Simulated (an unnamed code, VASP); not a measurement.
**Mo in VASP and in the unnamed code**

The input INCAR:

```
SYSTEM = Mo
PREC     = Accurate       ! precision mode
ENCUT    = 520            ! plane-wave cutoff, eV
EDIFF    = 1E-6           ! SCF threshold, eV
ISMEAR   = 0              ! smearing method
SIGMA    = 0.15           ! smearing width, eV
LREAL    = .False.        ! projectors in reciprocal space
LASPH    = .True.         ! aspherical terms in the spheres
NELM     = 60             ! most SCF steps
ALGO     = Normal         ! electronic algorithm
ISIF     = 2              ! what is computed and relaxed
LWAVE    = .False.        ! write WAVECAR
LCHARG   = .True.         ! write CHGCAR
GGA      = PS             ! functional
LELF     = .True.         ! ELF
LVHAR    = .True.       
NBANDS   = 13             ! bands
```

File KPOINTS:

```
Automatic mesh
0
Gamma
  18 18 18
  0 0 0
```

The input POSCAR:

```
Mo
1.0
    2.8038981571      0.0000000000      0.0000000000
   -1.4019490786      2.4282470337      0.0000000000
    0.0000000000      0.0000000000      2.5551807000
Mo
1
Direct
    0.0000000000      0.0000000000      0.5000000000
```

Input for the unnamed code:

```yaml
crystal:
  lattice:
    - [2.8038981571, 0.0, 0.0]
    - [-1.4019490786, 2.4282470337, 0.0]
    - [0.0, 0.0, 2.5551807]
  atoms:
    - { symbol: Mo, position: [0.0, 0.0, 0.5] }
basis:
  ecutwfc: 420
kpoints:
  mp_grid: { grid: [18, 18, 18] }
hamiltonian:
  xc: pbesol
scf:
  occupations: { method: gaussian, width: 0.15 }
output:
  forces: true
  stress: true
  eigenvalues: true
```

Change from the starting cell: strain +0.025 along x and y, +0.000 along z, atoms carried along.

Alike in both runs: task single point; functional PBEsol; k mesh 18 × 18 × 18; occupations gaussian, width 0.15 eV; no spin polarisation.

```csv
,VASP,unnamed code
version,VASP 6.6.1,unnamed code
potentials or method,"VASP PAW PBE potentials, release 64 (Mo_sv)","scalar-relativistic, plane waves, PAW"
plane-wave cutoff (eV),520,420
valence electrons in the cell,14,14
```

The unnamed code gave:

* gap on the k mesh at the Fermi level (eV): none
* pressure (GPa): -13.2
* traceless stress, the component that is largest in VASP (GPa): -0.19

What did VASP give for the same quantities?

gap on the k mesh at the Fermi level (eV): none; pressure (GPa): -12.8; traceless stress, the component that is largest in VASP (GPa): -0.06.

VASP's potentials were made for PBE, not for PBEsol. A gap of «none» marks a metal or a gap that the smearing closes.

Run times:

- unnamed code: 4.6 s of wall time on 1 thread of an Arm Neoverse V1, started by `dft run input.yaml --threads 1 --pin off --max-ram 2560MiB --backend cpu --events-out ev --progress --plain --runs-dir out`.

Each run was timed once on a shared host, so it is rough. A run may also have computed things that aren't shown. The unnamed code was a development build. These times show the scale of the cost.
